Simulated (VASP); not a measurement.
# ZnS (an interface model) in VASP: single point with PBE

Aim: the single point of ZnS (an interface model) with PBE.

All numbers are computed with VASP 6.6.1; they aren't measurements. Logs are shortened: lines on timing, memory, paths and dates and some standing lists are left out, and cuts for length are marked.

## Step 1: The cell of the first run

The cell holds layers of an interface, 16 atoms: a = 3.849 Å, b = 3.849 Å, c = 25.143 Å, α = 90.00°, β = 90.00°, γ = 120.00°.

## Step 2: Single point, PBE

Input file INCAR:

```
SYSTEM = ZnS
ALGO = Normal
EDIFF = 1E-6
ENCUT = 400
GGA = PE
GGA_COMPAT = .False.
ISIF = 2
ISMEAR = 0
LASPH = .True.
LCHARG = .False.
LREAL = .False.
LWAVE = .False.
NBANDS = 86
NELM = 120
PREC = Accurate
SIGMA = 0.03
```

Input file KPOINTS:

```
k-points
0
Gamma
  9 9 2
  0 0 0
```

Input file POSCAR:

```
ZnS
1.0
    3.8492408844      0.0000000000      0.0000000000
   -1.9246204422      3.3335404249      0.0000000000
    0.0000000000      0.0000000000     25.1431336698
Zn S
8 8
Direct
    0.0000000000      0.0000000000      0.0000000000
    0.3333330000      0.6666670000      0.1250000151
    0.6666670000      0.3333330000      0.2500000302
    0.0000000000      0.0000000000      0.3750000454
    0.3333330000      0.6666670000      0.5000000605
    0.0000000000      0.0000000000      0.6250000756
    0.6666670000      0.3333330000      0.7500000907
    0.3333330000      0.6666670000      0.8750001058
    0.0000000000      0.0000000000      0.0937500013
    0.3333330000      0.6666670000      0.2187500164
    0.6666670000      0.3333330000      0.3437500315
    0.0000000000      0.0000000000      0.4687500466
    0.3333330000      0.6666670000      0.5937500617
    0.0000000000      0.0000000000      0.7187500769
    0.6666670000      0.3333330000      0.8437500920
    0.3333330000      0.6666670000      0.9687501071
```

Potentials or basis: VASP PAW PBE potentials, release 64 (Zn, S).

Launch:

```sh
> cat potpaw_PBE.64/Zn/POTCAR potpaw_PBE.64/S/POTCAR > POTCAR
> mpirun -np 1 vasp_std > vasp.out
```

OUTCAR:

```text
SYSTEM = ZnS
   EDIFF = 1E-6
   ENCUT = 400
   GGA = PE
   ISIF = 2
   ISMEAR = 0
   LASPH = .True.
   LREAL = .False.
   NELM = 120
   PREC = Accurate

 ion  position               nearest neighbor table
   1  0.000  0.000  0.000-  16 2.36   9 2.36  16 2.36  16 2.36
   2  0.333  0.667  0.125-   9 2.36  10 2.36   9 2.36   9 2.36
   3  0.667  0.333  0.250-  10 2.36  10 2.36  11 2.36  10 2.36
   4  0.000  0.000  0.375-  11 2.36  12 2.36  11 2.36  11 2.36
   5  0.333  0.667  0.500-  12 2.36  13 2.36  12 2.36  12 2.36
   6  0.000  0.000  0.625-  13 2.36  14 2.36  13 2.36  13 2.36
[... 8 lines left out ...]
  15  0.667  0.333  0.844-   8 2.36   8 2.36   7 2.36   8 2.36
  16  0.333  0.667  0.969-   1 2.36   8 2.36   1 2.36   1 2.36

  LATTYP: Found a hexagonal cell.
 ALAT       =     3.8492408844
 C/A-ratio  =     6.5319719978

  Lattice vectors:

 A1 = (   3.8492408844,   0.0000000000,   0.0000000000)
 A2 = (  -1.9246204422,   3.3335404249,   0.0000000000)
 A3 = (   0.0000000000,   0.0000000000,  25.1431336698)

Analysis of symmetry for initial positions (statically):
=====================================================================
 Subroutine PRICEL returns:
 Original cell was already a primitive cell.

 Routine SETGRP: Setting up the symmetry group for a
 hexagonal supercell.

 Subroutine GETGRP returns: Found 12 space group operations
 (whereof  6 operations were pure point group operations)
 out of a pool of 24 trial point group operations.

The static configuration has the point symmetry C_3v.
 The point group associated with its full space group is C_6v.

Analysis of symmetry for dynamics (positions and initial velocities):
=====================================================================
 Subroutine PRICEL returns:
 Original cell was already a primitive cell.

 Routine SETGRP: Setting up the symmetry group for a
 hexagonal supercell.

 Subroutine GETGRP returns: Found 12 space group operations
 (whereof  6 operations were pure point group operations)
 out of a pool of 24 trial point group operations.

The dynamic configuration has the point symmetry C_3v.
 The point group associated with its full space group is C_6v.

 Subroutine INISYM returns: Found 12 space group operations
 (whereof  6 operations are pure point group operations),
 and found     1 'primitive' translations

----------------------------------------------------------------------------------------

                                     Primitive cell

  volume of cell :     322.6266

  direct lattice vectors                    reciprocal lattice vectors
     3.849240884  0.000000000  0.000000000     0.259791484  0.149990681  0.000000000
    -1.924620442  3.333540425  0.000000000     0.000000000  0.299981363  0.000000000
     0.000000000  0.000000000 25.143133670     0.000000000  0.000000000  0.039772290

  length of vectors
     3.849240884  3.849240914 25.143133670     0.299981365  0.299981363  0.039772290

  position of ions in fractional coordinates (direct lattice)
     0.000000000  0.000000000  0.000000000
     0.333333000  0.666667000  0.125000015
     0.666667000  0.333333000  0.250000030
     0.000000000  0.000000000  0.375000045
     0.333333000  0.666667000  0.500000060
     0.000000000  0.000000000  0.625000076
[... 8 lines left out ...]
     0.666667000  0.333333000  0.843750092
     0.333333000  0.666667000  0.968750107

  ion indices of the primitive-cell ions
   primitive index   ion index
                 1           1
                 2           2
                 3           3
                 4           4
                 5           5
                 6           6
[... 8 lines left out ...]
                15          15
                16          16

----------------------------------------------------------------------------------------

 KPOINTS: k-points

Automatic generation of k-mesh.
 Grid dimensions read from file:
 generate k-points for:    9    9    2

 Generating k-lattice:

  Cartesian coordinates                     Fractional coordinates (reciprocal lattice)
     0.028865720  0.016665631  0.000000000     0.111111111 -0.000000000  0.000000000
     0.000000000  0.033331263  0.000000000     0.000000000  0.111111111  0.000000000
     0.000000000  0.000000000  0.019886145     0.000000000  0.000000000  0.500000000

  Length of vectors
     0.033331263  0.033331263  0.019886145

  Shift w.r.t. Gamma in fractional coordinates (k-lattice)
     0.000000000  0.000000000  0.000000000

 Subroutine IBZKPT returns following result:
 ===========================================

 Found     24 irreducible k-points:

 Following reciprocal coordinates:
            Coordinates               Weight
  0.000000  0.000000  0.000000      1.000000
  0.111111  0.000000  0.000000      6.000000
  0.222222  0.000000  0.000000      6.000000
  0.333333 -0.000000  0.000000      6.000000
  0.444444  0.000000  0.000000      6.000000
  0.111111  0.111111  0.000000      6.000000
[... 16 lines left out ...]
  0.333333  0.222222  0.500000     12.000000
  0.333333  0.333333  0.500000      2.000000
   k-points           NKPTS =     24   k-points in BZ     NKDIM =     24   number of bands    NBANDS=     86
   number of dos      NEDOS =    301   number of ions     NIONS =     16
   total plane-waves  NPLWV = 131712
   dimension x,y,z NGX =    28 NGY =   28 NGZ =  168
   dimension x,y,z NGXF=    56 NGYF=   56 NGZF=  336
   ions per type =               8   8
   NGX,Y,Z   is equivalent  to a cutoff of  12.09, 12.09, 11.11 a.u.
   NGXF,Y,Z  is equivalent  to a cutoff of  24.19, 24.19, 22.22 a.u.
 SYSTEM =  ZnS
   PREC   = accura    normal or accurate (medium, high low for compatibility)
   ISTART =      0    job   : 0-new  1-cont  2-samecut
   ICHARG =      2    charge: 1-file 2-atom 10-const
   ISPIN  =      1    spin polarized calculation?
   LNONCOLLINEAR =      F non collinear calculations
   LSORBIT =      F    spin-orbit coupling
   LASPH  =      T    aspherical Exc in radial PAW
   ENCUT  =  400.0 eV  29.40 Ry    5.42 a.u.   6.28  6.28 41.00*2*pi/ulx,y,z
   NELM   =    120;   NELMIN=  2; NELMDL= -5     # of ELM steps
   EDIFF  = 0.1E-05   stopping-criterion for ELM
   LREAL  =      F    real-space projection
   EDIFFG = 0.1E-04   stopping-criterion for IOM
   NSW    =      0    number of steps for IOM
   IBRION =     -1    ionic relax: 0-MD 1-quasi-New 2-CG
   NFREE  =      0    steps in history (QN), initial steepest desc. (CG)
   ISIF   =      2    stress and relaxation
   ISYM   =      2    0-nonsym 1-usesym 2-fastsym
   POTIM  = 0.5000    time-step for ionic-motion
   TEBEG  =    0.0;   TEEND  =   0.0 temperature during run
   PSTRESS=    0.0 pullay stress
   NELECT =     144.0000    total number of electrons
   NUPDOWN=      -1.0000    fix difference up-down
   EMIN   =  10.00;   EMAX   =-10.00  energy-range for DOS
   EFERMI =   0.00;   METHOD = LEGACY
   ISMEAR =     0;   SIGMA  =   0.03  broadening in eV -4-tet -1-fermi 0-gaus
   EFERMI_NEDOS =   21; number of points for ismear=-14 and -15
   IALGO  =     38    algorithm
   IMIX   =      4    mixing-type and parameters
     AMIX     =   0.40;   BMIX     =  1.00
     AMIX_MAG =   1.60;   BMIX_MAG =  1.00
  volume/ion in A,a.u.               =      20.16       136.07
  Fermi-wavevector in a.u.,A,eV,Ry     =   1.251110  2.364256 21.296885  1.565277
  Thomas-Fermi vector in A             =   2.385073
   LORBIT       =      0    0 simple, 1 ext, 2 COOP (PROOUT), +10 PAW based schemes
   GGA     = PE    functional components
   LHFCALC =     F    Hartree Fock is set to
   AEXX    =    0.0000 exact exchange contribution
   IVDW    =     0    specifies the selected vdW correction
   LEPSILON=     F    determine dielectric tensor
   LRPA    =     F    only Hartree local field effects (RPA)
 non-spin polarized calculation
 Gauss-broadening in eV      SIGMA  =   0.03
  energy-cutoff  :      400.00
  volume of cell :      322.63
 maximum number of plane-waves:      5903
 NGX is ok and might be reduce to    28
   NGX = 13   NGY = 13   NGZ = 83

 number of electron     143.9999841 magnetization

 Free energy of the ion-electron system (eV)
  ---------------------------------------------------
  ext. energy  EPLUGINS =         0.00000000
  ---------------------------------------------------
  free energy    TOTEN  =       -54.79770827 eV

  energy without entropy =      -54.79770827  energy(sigma->0) =      -54.79770827

 E-fermi :   2.0582     XC(G=0):  -9.5260

 val. band max:        1.9084530828   @ k =   0.0000   0.0000   0.0000
 cond. band min:       3.9437269561   @ k =   0.0000   0.0000   0.0000
 fundamental gap:      2.0352738733
 Fermi energy:         2.0581933601

 k-point     1 :       0.0000    0.0000    0.0000
  band No.  band energies     occupation
      1     -11.0873      2.00000
      2     -10.9779      2.00000
      3     -10.9710      2.00000
      4     -10.6835      2.00000
      5     -10.6776      2.00000
      6     -10.3521      2.00000
[... 76 lines left out ...]
     83       8.2806      0.00000
     84       8.2821      0.00000

 k-point     2 :       0.1111    0.0000    0.0000
  band No.  band energies     occupation
      1     -11.0077      2.00000
      2     -10.9019      2.00000
      3     -10.8949      2.00000
      4     -10.6180      2.00000
      5     -10.6121      2.00000
      6     -10.3008      2.00000
[... 1903 lines left out ...]
     83       7.7318      0.00000
     84       7.7319      0.00000

 k-point    24 :       0.3333    0.3333    0.5000
  band No.  band energies     occupation
      1      -9.9848      2.00000
      2      -9.9845      2.00000
      3      -9.9773      2.00000
      4      -9.9771      2.00000
      5      -9.9720      2.00000
      6      -9.9720      2.00000
[... 76 lines left out ...]
     83       8.1433      0.00000
     84       8.1433      0.00000
 [bands above 84 left out]

------------------------ aborting loop because EDIFF is reached ----------------------------------------

  FORCE on cell =-STRESS in cart. coord.  units (eV):
  Direction    XX          YY          ZZ          XY          YZ          ZX
  --------------------------------------------------------------------------------------
  -------------------------------------------------------------------------------------
  Total        0.0982973      0.0982974      0.3302326      0.0000000      0.0000000      0.0000000
  in kB        0.4881487      0.4881487      1.6399490      0.0000000      0.0000000      0.0000000
  external PRESSURE =       0.8720822 kB  Pullay stress =       0.0000000 kB

 VOLUME and BASIS-vectors are now :
 -----------------------------------------------------------------------------
  energy-cutoff  :      400.00
  volume of cell :      322.63
      direct lattice vectors                 reciprocal lattice vectors
     3.849240884  0.000000000  0.000000000     0.259791484  0.149990681  0.000000000
    -1.924620442  3.333540425  0.000000000     0.000000000  0.299981363  0.000000000
     0.000000000  0.000000000 25.143133670     0.000000000  0.000000000  0.039772290

 POSITION                                       TOTAL-FORCE (eV/Angst)
 -----------------------------------------------------------------------------------
      0.00000      0.00000      0.00000         0.000000     -0.000000     -0.006993
     -0.00000      2.22236      3.14289        -0.000000      0.000000      0.005685
      1.92462      1.11118      6.28578        -0.000000      0.000000     -0.002512
      0.00000      0.00000      9.42868         0.000000     -0.000000     -0.002471
     -0.00000      2.22236     12.57157        -0.000000      0.000000     -0.006993
      0.00000      0.00000     15.71446         0.000000     -0.000000      0.005685
[... 8 lines left out ...]
      1.92462      1.11118     21.21452        -0.000000      0.000000      0.002352
     -0.00000      2.22236     24.35741         0.000000     -0.000000     -0.023159
 -----------------------------------------------------------------------------------
    total drift:                                0.001280     -0.000743      0.006063

  FREE ENERGIE OF THE ION-ELECTRON SYSTEM (eV)
  ---------------------------------------------------
  free  energy   TOTEN  =       -54.7977082665 eV

  energy  without entropy=      -54.7977082665  energy(sigma->0) =      -54.79770827
```

Wall time 6.9 min (1 thread of Intel Xeon 6975P-C (Granite Rapids), shared host); peak memory 0.53 GiB.

What came out:

- Free energy: -54.7977 eV
- Pressure: 0.1 GPa
- Largest force: 0.028 eV/Å
- Band gap on the k mesh: 2.04 eV

Forces in eV/Å, atoms in the order of the input:
```
Zn   0.000  0.000 -0.007
Zn   0.000  0.000  0.006
Zn   0.000  0.000 -0.003
Zn   0.000  0.000 -0.002
Zn   0.000  0.000 -0.007
Zn   0.000  0.000  0.006
Zn   0.000  0.000 -0.003
Zn   0.000  0.000 -0.002
S    0.000  0.000  0.028
S    0.000  0.000 -0.001
S    0.000  0.000  0.002
S    0.000  0.000 -0.023
S    0.000  0.000  0.028
S    0.000  0.000 -0.001
S    0.000  0.000  0.002
S    0.000  0.000 -0.023
```
